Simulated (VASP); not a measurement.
A run of VASP 6.6.1 is set up as follows.

The input INCAR:

```
  PREC = Accurate
  ENCUT = 600
  EDIFF = 1E-6
  ISMEAR = 0
  SIGMA = 0.1
  LREAL = False
  LASPH = True
  NELM = 120
  ALGO = Normal
  ISIF = 2
  LWAVE = False
  LCHARG = False
  GGA = PS
  IVDW = 12
  NBANDS = 12
  GGA_COMPAT = False
```

KPOINTS

```
regular mesh
0
Gamma
  8 8 8
```

File POSCAR:

```
Cu
1.0
    0.0000000000      1.7850000000      1.7850000000
    1.7850000000      0.0000000000      1.7850000000
    1.7850000000      1.7850000000      0.0000000000
Cu
1
Direct
    0.0000000000      0.0000000000      0.0000000000
```

Potentials or basis: VASP PAW PBE potentials, release 64 (Cu).

Launch:

```console
$ cat potpaw_PBE.64/Cu/POTCAR > POTCAR
$ mpirun -np 1 vasp_std > vasp.out
```

Q: Predict the pressure.

A: -6.9 GPa.

Q: Estimate the dispersion energy per atom.

A: -0.544 eV.

Caveat: the k points lie up to 0.38 Å⁻¹ apart, too coarse for converged energies and pressures of a metal; the PAW data sets were made with another functional, which shifts forces and pressure a little.

Cost: the PBEsol+D3(BJ) single point behind this took 6.1 s (wall time) on one MPI rank of Intel Xeon 8481C. The host was shared with other jobs, which can slow a run.
